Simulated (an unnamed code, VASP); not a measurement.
**One calculation of Al2Pt, two programs**

File INCAR:

```
PREC     = Accurate       # precision mode
ENCUT    = 520            # plane-wave cutoff, eV
EDIFF    = 1E-8           # SCF threshold, eV
ISMEAR   = -1             # smearing method
SIGMA    = 0.08           # smearing width, eV
LREAL    = False          # projectors in reciprocal space
LASPH    = True           # aspherical terms in the spheres
NELM     = 100            # most SCF steps
ALGO     = Normal         # electronic algorithm
ISIF     = 2              # what is computed and relaxed
LWAVE    = False          # write WAVECAR
LCHARG   = False          # write CHGCAR
LEFG     = True         
NBANDS   = 15             # bands
```

The input KPOINTS:

```
Automatic mesh
0
Gamma
  12 12 12
```

POSCAR

```
Al2Pt
1.0
    0.0000000000      2.8959000000      2.9550000000
    2.8959000000      0.0000000000      2.9550000000
    2.8959000000      2.8959000000      0.0000000000
Al Pt
2 1
Direct
    0.2500000000      0.2500000000      0.2500000000
    0.7500000000      0.7500000000      0.7500000000
    0.0000000000      0.0000000000      0.0000000000
```

Input for the unnamed code:

```yaml
crystal:
  lattice:
    - [0.0, 2.8959, 2.955]
    - [2.8959, 0.0, 2.955]
    - [2.8959, 2.8959, 0.0]
  atoms:
    - { symbol: Al, position: [0.25, 0.25, 0.25] }
    - { symbol: Al, position: [0.75, 0.75, 0.75] }
    - { symbol: Pt, position: [0.0, 0.0, 0.0] }
kpoints:
  mp_grid: { grid: [12, 12, 12] }
scf:
  occupations: { method: fermi_dirac, width: 0.08 }
hamiltonian:
  xc: lda
  pseudopotentials: { kind: paw }
output:
  forces: true
  stress: true
  eigenvalues: true
  efg: { contact_densities: true }
```

Change from the starting cell: equal xx and yy strain of -2 %, PAW files.

Alike in both runs: task electric field gradients; functional LDA; k mesh 12 × 12 × 12; occupations fermi-dirac, width 0.08 eV; no spin polarisation.

|  | VASP | unnamed code |
| --- | --- | --- |
| version | VASP 6.6.1 | unnamed code |
| potentials or method | VASP PAW LDA potentials, release 64 (Al, Pt) | PAW with the unnamed code's default frozen-core files, scalar-relativistic |
| plane-wave cutoff (eV) | 520 | 420 |
| valence electrons in the cell | 16 | 24 |

VASP gave:

```
pressure (GPa)                                                : 2.1
traceless stress, the component that is largest in VASP (GPa) : -0.90
size of Vzz on the site where it differs most (V/Å²)          : 29.7
```

Estimate the unnamed code's values.

pressure (GPa): 1.7; traceless stress, the component that is largest in VASP (GPa): -0.91; size of Vzz on the site where it differs most (V/Å²): 20.6.

LDA's correlation is that of Perdew and Zunger in VASP and of Perdew and Wang (1992) in the unnamed code. VASP's potentials hold 16 valence electrons a cell and the unnamed code's 24, so a difference there can come from the potentials and not from the codes.

Neither program's run includes spin-orbit coupling.

Cost of the runs:

- unnamed code: 9 s of wall time on 1 thread of an Arm Neoverse V1, started by `dft run input.yaml --threads 1 --pin off --max-ram 4096MiB --backend cpu --events-out ev --progress --plain --runs-dir out`.

Each run was timed once on a shared host, so it is rough. A time includes anything else that the run computed. The unnamed code was a development build.
